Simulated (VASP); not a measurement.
# Co (Fd-3m) in VASP: a series of runs, part 3 of 3

VASP 6.6.1. The steps go on from the part before.

## Step 4: Single point, r2SCAN, collinear spin, ferromagnetic start (15.95 Å³/atom)

This run uses another cell than the first one, of 15.95 Å³/atom.

POSCAR

```
Co
1.0
    0.0000000000      2.5172988839      2.5172988839
    2.5172988839      0.0000000000      2.5172988839
    2.5172988839      2.5172988839      0.0000000000
Co
2
Direct
    0.1250000000      0.1250000000      0.1250000000
    0.8750000000      0.8750000000      0.8750000000
```

INCAR.step1

```
PREC = Accurate
ENCUT = 520
ISMEAR = -1
SIGMA = 0.05
LREAL = F
LASPH = T
NELM = 150
ISPIN = 2
MAGMOM = 1.917 1.917
LMAXMIX = 4
NBANDS = 20
GGA = PE
ALGO = Normal
EDIFF = 1E-4
LWAVE = T
LCHARG = F
```

INCAR.step2

```
PREC = Accurate
ENCUT = 520
EDIFF = 1E-7
ISMEAR = -1
SIGMA = 0.05
LREAL = F
LASPH = T
NELM = 150
ALGO = Normal
ISIF = 2
LWAVE = F
LCHARG = F
ISPIN = 2
MAGMOM = 1.917 1.917
LORBIT = 11
LMAXMIX = 4
METAGGA = R2SCAN
LMIXTAU = T
NBANDS = 20
ISTART = 1
```

KPOINTS

```
regular mesh
0
Gamma
  12 12 12
```

Potentials or basis: VASP PAW PBE potentials, release 64 (Co).

On the command line:

```console
cat potpaw_PBE.64/Co/POTCAR > POTCAR
cp INCAR.step1 INCAR
mpirun -np 1 vasp_std > vasp.out
cp INCAR.step2 INCAR
mpirun -np 1 vasp_std > vasp.out
```

OUTCAR:

```text
PREC = Accurate
   ENCUT = 520
   EDIFF = 1E-7
   ISMEAR = -1
   LREAL = F
   LASPH = T
   NELM = 150
   ISIF = 2
   ISPIN = 2
   LORBIT = 11
   METAGGA = R2SCAN
   ISTART = 1

 ion  position               nearest neighbor table
   1  0.125  0.125  0.125-   2 2.18   2 2.18   2 2.18   2 2.18
   2  0.875  0.875  0.875-   1 2.18   1 2.18   1 2.18   1 2.18

  LATTYP: Found a face centered cubic cell.
 ALAT       =     5.0345977678

  Lattice vectors:

 A1 = (   0.0000000000,   2.5172988839,   2.5172988839)
 A2 = (   2.5172988839,   0.0000000000,   2.5172988839)
 A3 = (   2.5172988839,   2.5172988839,   0.0000000000)

Analysis of symmetry for initial positions (statically):
=====================================================================
 Subroutine PRICEL returns:
 Original cell was already a primitive cell.

 Routine SETGRP: Setting up the symmetry group for a
 face centered cubic supercell.

 Subroutine GETGRP returns: Found 48 space group operations
 (whereof 12 operations were pure point group operations)
 out of a pool of 48 trial point group operations.

The static configuration has the point symmetry D_3d.
 The point group associated with its full space group is O_h .

Analysis of symmetry for dynamics (positions and initial velocities):
=====================================================================
 Subroutine PRICEL returns:
 Original cell was already a primitive cell.

 Routine SETGRP: Setting up the symmetry group for a
 face centered cubic supercell.

 Subroutine GETGRP returns: Found 48 space group operations
 (whereof 12 operations were pure point group operations)
 out of a pool of 48 trial point group operations.

The dynamic configuration has the point symmetry D_3d.
 The point group associated with its full space group is O_h .

Analysis of structural, dynamic, and magnetic symmetry:
=====================================================================
 Subroutine PRICEL returns:
 Original cell was already a primitive cell.

 Routine SETGRP: Setting up the symmetry group for a
 face centered cubic supercell.

 Subroutine GETGRP returns: Found 48 space group operations
 (whereof 12 operations were pure point group operations)
 out of a pool of 48 trial point group operations.

The overall configuration has the point symmetry D_3d.
 The point group associated with its full space group is O_h .

 Subroutine INISYM returns: Found 48 space group operations
 (whereof 12 operations are pure point group operations),
 and found     1 'primitive' translations

----------------------------------------------------------------------------------------

                                     Primitive cell

  volume of cell :      31.9032

  direct lattice vectors                    reciprocal lattice vectors
     0.000000000  2.517298884  2.517298884    -0.198625600  0.198625600  0.198625600
     2.517298884  0.000000000  2.517298884     0.198625600 -0.198625600  0.198625600
     2.517298884  2.517298884  0.000000000     0.198625600  0.198625600 -0.198625600

  length of vectors
     3.559998222  3.559998222  3.559998222     0.344029630  0.344029630  0.344029630

  position of ions in fractional coordinates (direct lattice)
     0.125000000  0.125000000  0.125000000
[... 68 lines left out ...]
 SYSTEM =  unknown system
   PREC   = accura    normal or accurate (medium, high low for compatibility)
   ISTART =      1    job   : 0-new  1-cont  2-samecut
   ICHARG =      0    charge: 1-file 2-atom 10-const
   ISPIN  =      2    spin polarized calculation?
   LNONCOLLINEAR =      F non collinear calculations
   LSORBIT =      F    spin-orbit coupling
   LASPH  =      T    aspherical Exc in radial PAW
   ENCUT  =  520.0 eV  38.22 Ry    6.18 a.u.   6.62  6.62  6.62*2*pi/ulx,y,z
   NELM   =    150;   NELMIN=  2; NELMDL=  0     # of ELM steps
   EDIFF  = 0.1E-06   stopping-criterion for ELM
   LREAL  =      F    real-space projection
   EDIFFG = 0.1E-05   stopping-criterion for IOM
   NSW    =      0    number of steps for IOM
   IBRION =     -1    ionic relax: 0-MD 1-quasi-New 2-CG
   NFREE  =      0    steps in history (QN), initial steepest desc. (CG)
   ISIF   =      2    stress and relaxation
   ISYM   =      2    0-nonsym 1-usesym 2-fastsym
   POTIM  = 0.5000    time-step for ionic-motion
   TEBEG  =    0.0;   TEEND  =   0.0 temperature during run
   PSTRESS=    0.0 pullay stress
   NELECT =      18.0000    total number of electrons
   NUPDOWN=      -1.0000    fix difference up-down
   EMIN   =  10.00;   EMAX   =-10.00  energy-range for DOS
   EFERMI =   0.00;   METHOD = LEGACY
   ISMEAR =    -1;   SIGMA  =   0.05  broadening in eV -4-tet -1-fermi 0-gaus
   EFERMI_NEDOS =   21; number of points for ismear=-14 and -15
   IALGO  =     38    algorithm
   IMIX   =      4    mixing-type and parameters
     AMIX     =   0.40;   BMIX     =  1.00
     AMIX_MAG =   1.60;   BMIX_MAG =  1.00
  volume/ion in A,a.u.               =      15.95       107.65
  Fermi-wavevector in a.u.,A,eV,Ry     =   1.352760  2.556347 24.898127  1.829961
  Thomas-Fermi vector in A             =   2.480072
   LORBIT       =     11    0 simple, 1 ext, 2 COOP (PROOUT), +10 PAW based schemes
   METAGGA = R2SCAN    functional components
   LHFCALC =     F    Hartree Fock is set to
   AEXX    =    0.0000 exact exchange contribution
   IVDW    =     0    specifies the selected vdW correction
   LEPSILON=     F    determine dielectric tensor
   LRPA    =     F    only Hartree local field effects (RPA)
 spin polarized calculation
  energy-cutoff  :      520.00
  volume of cell :       31.90
 maximum number of plane-waves:       881
   NGX = 13   NGY = 13   NGZ = 13

 number of electron      18.0000010 magnetization       3.6463411

 Free energy of the ion-electron system (eV)
  ---------------------------------------------------
  ext. energy  EPLUGINS =         0.00000000
  ---------------------------------------------------
  free energy    TOTEN  =       -23.79011195 eV

  energy without entropy =      -23.77641252  energy(sigma->0) =      -23.78326223

 E-fermi :   5.6740     XC(G=0): -11.7692

 val. band max:        5.6707632864   @ k =  -0.0833   0.0833   0.0000
 cond. band min:       5.6904687425   @ k =  -0.4167   0.4167   0.0000
 fundamental gap:      0.0197054560
 Fermi energy:         5.6740262797

 spin component 1

 k-point     1 :       0.0000    0.0000    0.0000
  band No.  band energies     occupation
      1      -1.2735      1.00000
      2       1.4386      1.00000
      3       1.4386      1.00000
      4       1.7277      1.00000
      5       1.7278      1.00000
      6       1.7278      1.00000
[... 541 lines left out ...]
     19      25.6331      0.00000
     20      25.9304      0.00000

 [... further k-points ...]

 spin component 2

 k-point     1 :       0.0000    0.0000    0.0000
  band No.  band energies     occupation
      1      -1.4427      1.00000
      2       3.6236      1.00000
      3       3.6237      1.00000
      4       3.6237      1.00000
      5       3.9380      1.00000
      6       3.9380      1.00000
[... 541 lines left out ...]
     19      26.2576      0.00000
     20      26.4694      0.00000

 [... further k-points ...]

------------------------ aborting loop because EDIFF is reached ----------------------------------------

  FORCE on cell =-STRESS in cart. coord.  units (eV):
  Direction    XX          YY          ZZ          XY          YZ          ZX
  --------------------------------------------------------------------------------------
  -------------------------------------------------------------------------------------
  Total       -0.1036009     -0.1036009     -0.1036009      0.0000000      0.0000000      0.0000000
  in kB       -5.2028315     -5.2028315     -5.2028315      0.0000000      0.0000000      0.0000000
  external PRESSURE =      -5.2028315 kB  Pullay stress =       0.0000000 kB

 VOLUME and BASIS-vectors are now :
 -----------------------------------------------------------------------------
  energy-cutoff  :      520.00
  volume of cell :       31.90
      direct lattice vectors                 reciprocal lattice vectors
     0.000000000  2.517298884  2.517298884    -0.198625600  0.198625600  0.198625600
     2.517298884  0.000000000  2.517298884     0.198625600 -0.198625600  0.198625600
     2.517298884  2.517298884  0.000000000     0.198625600  0.198625600 -0.198625600

 POSITION                                       TOTAL-FORCE (eV/Angst)
 -----------------------------------------------------------------------------------
      0.62932      0.62932      0.62932        -0.000000     -0.000000     -0.000000
      4.40527      4.40527      4.40527         0.000000      0.000000      0.000000
 -----------------------------------------------------------------------------------
    total drift:                                0.000000      0.000000     -0.000000

  FREE ENERGIE OF THE ION-ELECTRON SYSTEM (eV)
  ---------------------------------------------------
  free  energy   TOTEN  =       -23.7901119462 eV

  energy  without entropy=      -23.7764125164  energy(sigma->0) =      -23.78326223

 total charge

# of ion       s       p       d       tot
------------------------------------------
    1        0.567   0.391   7.300   8.258
    2        0.567   0.391   7.300   8.258
--------------------------------------------------
tot          1.134   0.782  14.600  16.516

 magnetization (x)

# of ion       s       p       d       tot
------------------------------------------
    1       -0.042  -0.041   1.918   1.835
    2       -0.042  -0.041   1.918   1.835
--------------------------------------------------
tot         -0.084  -0.081   3.835   3.671
```

Wall time 6.5 min (1 thread of Intel Xeon Platinum 8259CL at 2.50GHz (Skylake/Cascade Lake), shared host); peak memory 0.22 GiB.

What came out:

```yaml
Free_energy: -23.7901 eV
Pressure: -0.5 GPa
Net_moment: 3.65 μB per cell
Site_moments: Co +1.83 μB
Valence_electrons_inside_the_program's_atomic_spheres: Co 8.26
```

Levels at points of the mesh, in eV from the Fermi level:
Spin up:
```csv
k point,band 7,band 8,band 9,band 10,band 11,band 12,band 13,band 14,band 15,band 16
"(0.00, 0.00, 0.00)",-2.31,-2.31,-2.31,-1.46,-1.46,12.60,12.60,12.60,12.90,12.90
"(0.50, 0.00, 0.00)",-2.15,-2.15,-1.64,-1.43,-1.43,0.26,9.16,9.16,12.68,13.08
"(0.50, 0.50, 0.00)",-2.80,-2.80,-1.26,-1.26,0.90,0.90,4.66,4.66,9.85,9.85
```
Spin down:
| k point | band 5 | band 6 | band 7 | band 8 | band 9 | band 10 |
| --- | --- | --- | --- | --- | --- | --- |
| (0.00, 0.00, 0.00) | -1.74 | -1.74 | 0.04 | 0.04 | 0.04 | 1.76 |
| (0.50, 0.00, 0.00) | -1.68 | -1.68 | -1.57 | 0.74 | 0.74 | 1.30 |
| (0.50, 0.50, 0.00) | -1.80 | -1.80 | 0.07 | 0.07 | 1.43 | 1.43 |

Caveat: the PAW data sets were made with another functional, which shifts forces and pressure a little.

## Step 5: Single point, r2SCAN, collinear spin, ferromagnetic start (16.59 Å³/atom)

This run uses another cell than the first one, of 16.59 Å³/atom.

POSCAR

```
Co
1.0
    0.0000000000      2.5504250365      2.5504250365
    2.5504250365      0.0000000000      2.5504250365
    2.5504250365      2.5504250365      0.0000000000
Co
2
Direct
    0.1250000000      0.1250000000      0.1250000000
    0.8750000000      0.8750000000      0.8750000000
```

INCAR.step1

```
SYSTEM = Co
ALGO     = Normal         ! electronic algorithm
EDIFF    = 1E-4           ! SCF threshold, eV
ENCUT    = 520            ! plane-wave cutoff, eV
GGA      = PE             ! functional
ISMEAR   = -1             ! smearing method
ISPIN    = 2              ! spin polarisation
LASPH    = .TRUE.         ! aspherical terms in the spheres
LCHARG   = .FALSE.        ! write CHGCAR
LMAXMIX  = 4              ! l up to which the mixer works
LREAL    = .FALSE.        ! projectors in reciprocal space
LWAVE    = .TRUE.         ! write WAVECAR
MAGMOM   = 1.917 1.917    ! initial moments
NBANDS   = 20             ! bands
NELM     = 150            ! most SCF steps
PREC     = Accurate       ! precision mode
SIGMA    = 0.05           ! smearing width, eV
```

INCAR.step2

```
SYSTEM = Co
ALGO     = Normal         ! electronic algorithm
EDIFF    = 1E-6           ! SCF threshold, eV
ENCUT    = 520            ! plane-wave cutoff, eV
ISIF     = 2              ! what is computed and relaxed
ISMEAR   = -1             ! smearing method
ISPIN    = 2              ! spin polarisation
ISTART   = 1            
LASPH    = .TRUE.         ! aspherical terms in the spheres
LCHARG   = .FALSE.        ! write CHGCAR
LMAXMIX  = 4              ! l up to which the mixer works
LMIXTAU  = .TRUE.       
LORBIT   = 11             ! projections on sites
LREAL    = .FALSE.        ! projectors in reciprocal space
LWAVE    = .FALSE.        ! write WAVECAR
MAGMOM   = 1.917 1.917    ! initial moments
METAGGA  = R2SCAN         ! meta-GGA
NBANDS   = 20             ! bands
NELM     = 150            ! most SCF steps
PREC     = Accurate       ! precision mode
SIGMA    = 0.05           ! smearing width, eV
```

KPOINTS

```
k-points
0
G
  12 12 12
  0 0 0
```

On the command line:

```console
cat potpaw_PBE.64/Co/POTCAR > POTCAR
cp INCAR.step1 INCAR
mpirun -np 1 vasp_std > vasp.out
cp INCAR.step2 INCAR
mpirun -np 1 vasp_std > vasp.out
```

Run time: 5.8 min. Hardware: 1 thread of Intel Xeon Platinum 8259CL at 2.50GHz (Skylake/Cascade Lake), shared host; peak memory 0.22 GiB.

Results (log left out):

```
Free energy                                           : -23.7703 eV
Pressure                                              : -4.3 GPa
Net moment                                            : 3.68 μB per cell
Site moments                                          : Co +1.86 μB
Valence electrons inside the program's atomic spheres : Co 8.20
```

Levels at points of the mesh, in eV from the Fermi level:
Spin up:
| k point | band 7 | band 8 | band 9 | band 10 | band 11 | band 12 | band 13 | band 14 | band 15 | band 16 |
| --- | --- | --- | --- | --- | --- | --- | --- | --- | --- | --- |
| (0.00, 0.00, 0.00) | -2.34 | -2.34 | -2.34 | -1.55 | -1.55 | 12.17 | 12.17 | 12.17 | 12.53 | 12.53 |
| (0.50, 0.00, 0.00) | -2.20 | -2.20 | -1.57 | -1.52 | -1.52 | 0.12 | 8.84 | 8.84 | 12.47 | 12.76 |
| (0.50, 0.50, 0.00) | -2.81 | -2.81 | -1.35 | -1.35 | 0.79 | 0.79 | 4.54 | 4.54 | 9.55 | 9.55 |
Spin down:
| k point | band 3 | band 4 | band 5 | band 6 | band 7 | band 8 | band 9 | band 10 | band 11 | band 12 |
| --- | --- | --- | --- | --- | --- | --- | --- | --- | --- | --- |
| (0.00, 0.00, 0.00) | -1.97 | -1.97 | -1.63 | -1.63 | 0.04 | 0.04 | 0.04 | 1.68 | 1.68 | 12.70 |
| (0.50, 0.00, 0.00) | -1.87 | -1.87 | -1.58 | -1.58 | -1.56 | 0.71 | 0.71 | 1.24 | 1.24 | 2.23 |
| (0.50, 0.50, 0.00) | -1.81 | -1.81 | -1.78 | -1.78 | 0.08 | 0.08 | 1.36 | 1.36 | 2.60 | 2.60 |

Caveat: the cell stands under tension; the PAW data sets were made with another functional, which shifts forces and pressure a little.

## Step 6: Overview

```tsv
cell	gap on the mesh (eV)	pressure (GPa)	moment (μB)
a = 3.512 Å, angles 60.0°, 2 atoms	none	4.3	3.62
a = 3.560 Å, angles 60.0°, 2 atoms	none	-0.5	3.65
a = 3.607 Å, angles 60.0°, 2 atoms	none	-4.3	3.68
```

Alike in all rows: task single point; level r2SCAN; potentials or basis VASP PAW PBE potentials, release 64 (Co); spin collinear, ferromagnetic start; k mesh 12 × 12 × 12; cutoff (eV) 520; smearing fermi-dirac 0.05 eV.

Caveats: the PAW data sets were made with another functional, which shifts forces and pressure a little; the cell stands under pressure (at least some runs); the cell stands under tension (at least some runs).

Absolute energies hang on the potentials; compare differences alone.

The gap in the log of VASP goes by the Fermi energy; the results here count the filled bands.